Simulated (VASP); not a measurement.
# Hf2H5 (R3m) in VASP: single point with PBE

Aim: the single point of Hf2H5 with PBE.

Everything below comes from runs of VASP 6.6.1. Logs are shortened: lines on timing, memory, paths and dates and some standing lists are left out, and cuts for length are marked.

## 1. The cell of the first run

It takes space group R3m (No. 160, trigonal). Conventional cell: a = 3.280 Å, b = 3.280 Å, c = 18.421 Å, α = 90.00°, β = 90.00°, γ = 120.00°. Within 2.6 Å of Hf (site symmetry 3m) lie 11 H at 1.93 to 2.40 Å. Hf (site symmetry 3m) has 7 H at 1.94 to 2.07 Å within 2.6 Å. Within 2.5 Å of H (site symmetry 3m) lie 7 H at 1.90 to 2.39 Å and 3 Hf at 2.11 Å. H (site symmetry 3m) has 3 Hf at 1.93 Å and 6 H at 1.97 to 2.32 Å within 2.6 Å. Within 2.7 Å of H (site symmetry 3m) lie 4 Hf at 2.02 to 2.18 Å and 6 H at 2.25 to 2.45 Å. Within 2.8 Å of H (site symmetry 3m) lie 4 Hf at 2.07 to 2.40 Å and 9 H at 2.39 to 2.77 Å. Within 2.5 Å of H (site symmetry 3m) lie 7 H at 1.90 to 2.32 Å and 4 Hf at 1.94 to 2.12 Å.

The cell was generated, and may not be a known phase.

## 2. Single point, PBE

INCAR reads:

```
PREC     = Accurate       # precision mode
ENCUT    = 500            # plane-wave cutoff, eV
EDIFF    = 1E-6           # SCF threshold, eV
ISMEAR   = 0              # smearing method
SIGMA    = 0.1            # smearing width, eV
LREAL    = False          # projectors in reciprocal space
LASPH    = True           # aspherical terms in the spheres
NELM     = 120            # most SCF steps
ALGO     = Normal         # electronic algorithm
ISIF     = 2              # what is computed and relaxed
LWAVE    = False          # write WAVECAR
LCHARG   = False          # write CHGCAR
GGA      = PE             # functional
NBANDS   = 22             # bands
GGA_COMPAT= False
```

KPOINTS reads:

```
regular mesh
0
Gamma
  6 6 6
```

POSCAR reads:

```
Hf2H5
1.0
    1.6399386537      0.9468190232      6.1402133908
   -1.6399386537      0.9468190232      6.1402133908
    0.0000000000     -1.8936380463      6.1402133908
Hf H
2 5
Direct
    0.9882169870      0.9882169870      0.9882169870
    0.4976238986      0.4976238986      0.4976238986
    0.7057185882      0.7057185882      0.7057185882
    0.3422337303      0.3422337303      0.3422337303
    0.8698600726      0.8698600726      0.8698600726
    0.1185593914      0.1185593914      0.1185593914
    0.6027863320      0.6027863320      0.6027863320
```

Potentials or basis: VASP PAW PBE potentials, release 64 (Hf_pv, H).

On the command line:

```
> cat potpaw_PBE.64/Hf_pv/POTCAR potpaw_PBE.64/H/POTCAR > POTCAR
> mpirun -np 1 vasp_std > vasp.out
```

OUTCAR:

```text
PREC = Accurate
   ENCUT = 500
   EDIFF = 1E-6
   ISMEAR = 0
   LREAL = False
   LASPH = True
   NELM = 120
   ISIF = 2
   GGA = PE

 ion  position               nearest neighbor table
   1  0.988  0.988  0.988-   4 1.93   4 1.93   4 1.93   3 2.11   3 2.11   3 2.11   7 2.12   7 2.12
                             7 2.12   5 2.18   2 3.46   2 3.46   2 3.46   2 3.76   2 3.76   2 3.76
   2  0.498  0.498  0.498-   7 1.94   5 2.02   5 2.02   5 2.02   6 2.07   6 2.07   6 2.07   1 3.46
                             1 3.46   1 3.46   1 3.76   1 3.76   1 3.76
   3  0.706  0.706  0.706-   1 2.11   1 2.11   1 2.11
   4  0.342  0.342  0.342-   1 1.93   1 1.93   1 1.93
   5  0.870  0.870  0.870-   2 2.02   2 2.02   2 2.02   1 2.18
   6  0.119  0.119  0.119-   2 2.07   2 2.07   2 2.07
   7  0.603  0.603  0.603-   2 1.94   1 2.12   1 2.12   1 2.12

  LATTYP: Found a trigonal (rhomboedric) cell.
 ALAT       =     6.4255805602
 COS(alpha) =     0.8697251881

  Lattice vectors:

 A1 = (   1.6399386537,   0.9468190232,   6.1402133908)
 A2 = (  -1.6399386537,   0.9468190232,   6.1402133908)
 A3 = (   0.0000000000,  -1.8936380463,   6.1402133908)

Analysis of symmetry for initial positions (statically):
=====================================================================
 Subroutine PRICEL returns:
 Original cell was already a primitive cell.

 Routine SETGRP: Setting up the symmetry group for a
 trigonal (rhombohedral) supercell.

 Subroutine GETGRP returns: Found  6 space group operations
 (whereof  6 operations were pure point group operations)
 out of a pool of 12 trial point group operations.

The static configuration has the point symmetry C_3v.

Analysis of symmetry for dynamics (positions and initial velocities):
=====================================================================
 Subroutine PRICEL returns:
 Original cell was already a primitive cell.

 Routine SETGRP: Setting up the symmetry group for a
 trigonal (rhombohedral) supercell.

 Subroutine GETGRP returns: Found  6 space group operations
 (whereof  6 operations were pure point group operations)
 out of a pool of 12 trial point group operations.

The dynamic configuration has the point symmetry C_3v.

 Subroutine INISYM returns: Found  6 space group operations
 (whereof  6 operations are pure point group operations),
 and found     1 'primitive' translations

----------------------------------------------------------------------------------------

                                     Primitive cell

  volume of cell :      57.2044

  direct lattice vectors                    reciprocal lattice vectors
     1.639938654  0.946819023  6.140213391     0.304889454  0.176028008  0.054286930
    -1.639938654  0.946819023  6.140213391    -0.304889454  0.176028008  0.054286930
     0.000000000 -1.893638046  6.140213391     0.000000000 -0.352056016  0.054286930

  length of vectors
     6.425580560  6.425580560  6.425580560     0.356216941  0.356216941  0.356216941

  position of ions in fractional coordinates (direct lattice)
     0.988216987  0.988216987  0.988216987
     0.497623899  0.497623899  0.497623899
     0.705718588  0.705718588  0.705718588
     0.342233730  0.342233730  0.342233730
     0.869860073  0.869860073  0.869860073
     0.118559391  0.118559391  0.118559391
     0.602786332  0.602786332  0.602786332

  ion indices of the primitive-cell ions
   primitive index   ion index
                 1           1
                 2           2
                 3           3
                 4           4
                 5           5
                 6           6
                 7           7

----------------------------------------------------------------------------------------

 KPOINTS: regular mesh

Automatic generation of k-mesh.
 Grid dimensions read from file:
 generate k-points for:    6    6    6

 Generating k-lattice:

  Cartesian coordinates                     Fractional coordinates (reciprocal lattice)
     0.050814909  0.029338001  0.009047822     0.166666667  0.000000000 -0.000000000
    -0.050814909  0.029338001  0.009047822     0.000000000  0.166666667 -0.000000000
     0.000000000 -0.058676003  0.009047822    -0.000000000 -0.000000000  0.166666667

  Length of vectors
     0.059369490  0.059369490  0.059369490

  Shift w.r.t. Gamma in fractional coordinates (k-lattice)
     0.000000000  0.000000000  0.000000000

 Subroutine IBZKPT returns following result:
 ===========================================

 Found     32 irreducible k-points:

 Following reciprocal coordinates:
            Coordinates               Weight
  0.000000  0.000000  0.000000      1.000000
  0.166667 -0.000000  0.000000      6.000000
  0.333333 -0.000000  0.000000      6.000000
  0.500000 -0.000000  0.000000      3.000000
  0.166667  0.166667  0.000000      6.000000
  0.333333  0.166667  0.000000     12.000000
[... 16 lines left out ...]
  0.500000  0.500000  0.166667      6.000000
 -0.333333  0.500000  0.166667     12.000000
 [... further k-points ...]
   k-points           NKPTS =     32   k-points in BZ     NKDIM =     32   number of bands    NBANDS=     22
   number of dos      NEDOS =    301   number of ions     NIONS =      7
   total plane-waves  NPLWV = 110592
   dimension x,y,z NGX =    48 NGY =   48 NGZ =   48
   dimension x,y,z NGXF=    96 NGYF=   96 NGZF=   96
   ions per type =               2   5
   NGX,Y,Z   is equivalent  to a cutoff of  12.42, 12.42, 12.42 a.u.
   NGXF,Y,Z  is equivalent  to a cutoff of  24.84, 24.84, 24.84 a.u.
 SYSTEM =  unknown system
   PREC   = accura    normal or accurate (medium, high low for compatibility)
   ISTART =      0    job   : 0-new  1-cont  2-samecut
   ICHARG =      2    charge: 1-file 2-atom 10-const
   ISPIN  =      1    spin polarized calculation?
   LNONCOLLINEAR =      F non collinear calculations
   LSORBIT =      F    spin-orbit coupling
   LASPH  =      T    aspherical Exc in radial PAW
   ENCUT  =  500.0 eV  36.75 Ry    6.06 a.u.  11.72 11.72 11.72*2*pi/ulx,y,z
   NELM   =    120;   NELMIN=  2; NELMDL= -5     # of ELM steps
   EDIFF  = 0.1E-05   stopping-criterion for ELM
   LREAL  =      F    real-space projection
   EDIFFG = 0.1E-04   stopping-criterion for IOM
   NSW    =      0    number of steps for IOM
   IBRION =     -1    ionic relax: 0-MD 1-quasi-New 2-CG
   NFREE  =      0    steps in history (QN), initial steepest desc. (CG)
   ISIF   =      2    stress and relaxation
   ISYM   =      2    0-nonsym 1-usesym 2-fastsym
   POTIM  = 0.5000    time-step for ionic-motion
   TEBEG  =    0.0;   TEEND  =   0.0 temperature during run
   PSTRESS=    0.0 pullay stress
   NELECT =      25.0000    total number of electrons
   NUPDOWN=      -1.0000    fix difference up-down
   EMIN   =  10.00;   EMAX   =-10.00  energy-range for DOS
   EFERMI =   0.00;   METHOD = LEGACY
   ISMEAR =     0;   SIGMA  =   0.10  broadening in eV -4-tet -1-fermi 0-gaus
   EFERMI_NEDOS =   21; number of points for ismear=-14 and -15
   IALGO  =     38    algorithm
   IMIX   =      4    mixing-type and parameters
     AMIX     =   0.40;   BMIX     =  1.00
     AMIX_MAG =   1.60;   BMIX_MAG =  1.00
  volume/ion in A,a.u.               =       8.17        55.15
  Fermi-wavevector in a.u.,A,eV,Ry     =   1.242353  2.347707 20.999795  1.543441
  Thomas-Fermi vector in A             =   2.376711
   LORBIT       =      0    0 simple, 1 ext, 2 COOP (PROOUT), +10 PAW based schemes
   GGA     = PE    functional components
   LHFCALC =     F    Hartree Fock is set to
   AEXX    =    0.0000 exact exchange contribution
   IVDW    =     0    specifies the selected vdW correction
   LEPSILON=     F    determine dielectric tensor
   LRPA    =     F    only Hartree local field effects (RPA)
 non-spin polarized calculation
 Gauss-broadening in eV      SIGMA  =   0.10
  energy-cutoff  :      500.00
  volume of cell :       57.20
 maximum number of plane-waves:      1472
   NGX = 23   NGY = 23   NGZ = 23

 number of electron      24.9999998 magnetization

 Free energy of the ion-electron system (eV)
  ---------------------------------------------------
  ext. energy  EPLUGINS =         0.00000000
  ---------------------------------------------------
  free energy    TOTEN  =       -38.87449783 eV

  energy without entropy =      -38.87002594  energy(sigma->0) =      -38.87226189

 E-fermi :   5.2524     XC(G=0): -11.2034

 val. band max:        5.1929375877   @ k =  -0.1667   0.1667   0.0000
 cond. band min:       5.3209751922   @ k =   0.5000   0.3333   0.1667
 fundamental gap:      0.1280376045
 Fermi energy:         5.2524447902

 k-point     1 :       0.0000    0.0000    0.0000
  band No.  band energies     occupation
      1     -26.5180      2.00000
      2     -26.1928      2.00000
      3     -26.1928      2.00000
      4     -26.1185      2.00000
      5     -25.7801      2.00000
      6     -25.7801      2.00000
[... 14 lines left out ...]
     21       9.8957      0.00000
     22      13.1800      0.00000

 k-point     2 :       0.1667   -0.0000    0.0000
  band No.  band energies     occupation
      1     -26.4830      2.00000
      2     -26.3374      2.00000
      3     -26.2219      2.00000
      4     -26.1125      2.00000
      5     -25.9094      2.00000
      6     -25.8080      2.00000
[... 14 lines left out ...]
     21      10.1114      0.00000
     22      13.2414      0.00000

 k-point     3 :       0.3333   -0.0000    0.0000
  band No.  band energies     occupation
      1     -26.6110      2.00000
      2     -26.4099      2.00000
      3     -26.2797      2.00000
      4     -26.1583      2.00000
      5     -26.1070      2.00000
      6     -25.8633      2.00000
[... 14 lines left out ...]
     21      12.1934      0.00000
     22      12.6416      0.00000
[... 476 lines left out ...]
 k-point    23 :       0.5000    0.5000    0.1667
  band No.  band energies     occupation
      1     -26.6188      2.00000
      2     -26.4125      2.00000
      3     -26.2803      2.00000
      4     -26.1422      2.00000
      5     -26.1116      2.00000
      6     -25.8626      2.00000
[... 14 lines left out ...]
     21      11.6177      0.00000
     22      13.1704      0.00000

 k-point    24 :      -0.3333    0.5000    0.1667
  band No.  band energies     occupation
      1     -26.6783      2.00000
      2     -26.3947      2.00000
      3     -26.3855      2.00000
      4     -26.1880      2.00000
      5     -26.1001      2.00000
      6     -25.9575      2.00000
[... 14 lines left out ...]
     21      10.9385      0.00000
     22      11.9463      0.00000

 [... further k-points ...]

------------------------ aborting loop because EDIFF is reached ----------------------------------------

  FORCE on cell =-STRESS in cart. coord.  units (eV):
  Direction    XX          YY          ZZ          XY          YZ          ZX
  --------------------------------------------------------------------------------------
  -------------------------------------------------------------------------------------
  Total       -0.4765171     -0.4765171     -0.3736613      0.0000000     -0.0000000      0.0000000
  in kB      -13.3462660    -13.3462660    -10.4654873      0.0000000     -0.0000000      0.0000000
  external PRESSURE =     -12.3860064 kB  Pullay stress =       0.0000000 kB

 VOLUME and BASIS-vectors are now :
 -----------------------------------------------------------------------------
  energy-cutoff  :      500.00
  volume of cell :       57.20
      direct lattice vectors                 reciprocal lattice vectors
     1.639938654  0.946819023  6.140213391     0.304889454  0.176028008  0.054286930
    -1.639938654  0.946819023  6.140213391    -0.304889454  0.176028008  0.054286930
     0.000000000 -1.893638046  6.140213391     0.000000000 -0.352056016  0.054286930

 POSITION                                       TOTAL-FORCE (eV/Angst)
 -----------------------------------------------------------------------------------
      0.00000      0.00000     18.20359         0.000000     -0.000000     -0.108916
      0.00000      0.00000      9.16655         0.000000      0.000000      0.053190
      0.00000      0.00000     12.99979         0.000000      0.000000      0.005838
      0.00000      0.00000      6.30416         0.000000      0.000000      0.037931
      0.00000      0.00000     16.02338         0.000000      0.000000      0.040392
      0.00000      0.00000      2.18394         0.000000     -0.000000     -0.033196
      0.00000      0.00000     11.10371         0.000000      0.000000      0.004759
 -----------------------------------------------------------------------------------
    total drift:                               -0.000000      0.000000     -0.000143

  FREE ENERGIE OF THE ION-ELECTRON SYSTEM (eV)
  ---------------------------------------------------
  free  energy   TOTEN  =       -38.8744978274 eV

  energy  without entropy=      -38.8700259437  energy(sigma->0) =      -38.87226189
```

It took 2.2 min on 1 thread of Intel Xeon 8481C, shared host; peak memory 0.33 GiB.

Results:

```yaml
Free_energy: -38.8745 eV
Pressure: -1.2 GPa
Largest_force: 0.109 eV/Å
Band_gap_on_the_k_mesh: zero (an odd number of electrons rules out a gap without spin polarisation)
```

Forces on the atoms (eV/Å):
```
Hf   0.000  0.000 -0.109
Hf   0.000  0.000  0.053
H    0.000  0.000  0.006
H    0.000  0.000  0.038
H    0.000  0.000  0.040
H    0.000  0.000 -0.033
H    0.000  0.000  0.005
```

Levels at points of the mesh, in eV from the Fermi level:
```tsv
k point	band 10	band 11	band 12	band 13	band 14	band 15
(0.00, 0.00, 0.00)	-2.91	-1.09	-0.50	-0.50	0.16	0.16
(0.50, 0.00, 0.00)	-5.89	-5.06	-2.38	1.00	1.08	1.72
(0.50, 0.50, 0.00)	-5.87	-5.12	-1.82	0.26	1.79	2.64
(0.50, 0.50, 0.50)	-4.95	-0.46	-0.41	-0.41	0.32	0.32
```

Caveat: the k points lie up to 0.37 Å⁻¹ apart, too coarse for converged energies and pressures of a metal; spin-orbit coupling is left out, which moves the levels of the heavy elements; an odd number of electrons without spin polarisation forces a metal; a magnetic or distorted state may lie lower.

The gap in the log of VASP goes by the Fermi energy; the results here count the filled bands.